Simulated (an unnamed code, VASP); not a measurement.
Ta2N in VASP and in the unnamed code

```
Ta N
1.0
     5.23241    0.00000    0.00000
    -2.61620    4.53140    0.00000
     0.00000    0.00000    4.87680
Ta N
6 3
Cartesian
  1.7444 3.0213 3.6713
  -0.8718 1.5101 3.6713
  1.7437 0.0000 3.6713
  0.8718 1.5101 1.2055
  -1.7444 3.0213 1.2055
  3.4887 0.0000 1.2055
  2.6162 1.5105 2.4384
  0.0000 3.0209 2.4384
  0.0000 0.0000 0.0000
```

Alike in both runs: functional LDA; k mesh 6 × 6 × 4; occupations gaussian, width 0.1 eV; no spin polarisation.

The unnamed code relaxed the structure, and its values are those at the end. VASP's run is a single point on that final structure, the one shown.

|  | VASP | unnamed code |
| --- | --- | --- |
| version | VASP 6.6.1 | unnamed code |
| potentials or method | VASP PAW LDA potentials, release 64 (Ta_pv, N), cutoff 520 eV | scalar-relativistic, plane waves, PAW |
| valence electrons in the cell | 81 | 93 |

```tsv
	VASP	unnamed code	unnamed code less VASP
gap on the k mesh at the Fermi level (eV)	none	none	-
pressure (GPa)	1.5	-0.1	-1.59
rms of the force components (eV/Å)	0.013	0.010	-0.0028
```

LDA's correlation is that of Perdew and Zunger in VASP and of Perdew and Wang (1992) in the unnamed code. A gap of «none» marks a metal or a gap that the smearing closes. VASP's potentials hold 81 valence electrons a cell and the unnamed code's 93, so a difference there can come from the potentials and not from the codes.

Neither program's run includes spin-orbit coupling.

Time and hardware:

|  | VASP | unnamed code |
| --- | --- | --- |
| wall time | not given | 8 s |
| run on | 1 core | 8 threads |
| processor | Intel Xeon 6975P-C (Granite Rapids) | Intel Xeon Platinum 8259CL (Skylake/Cascade Lake) |
| launch command | `mpirun -np 1 vasp_std > vasp.out` | `dft run input.yaml --threads 8 --pin off --max-ram 24576MiB --backend cpu --events-out ev --progress --plain --runs-dir out` |

Each time is that of a single run on a shared host, so it is rough. The unnamed code's time covers its whole relaxation, of 5 steps. The unnamed code was a development build. These times show the scale of the cost.
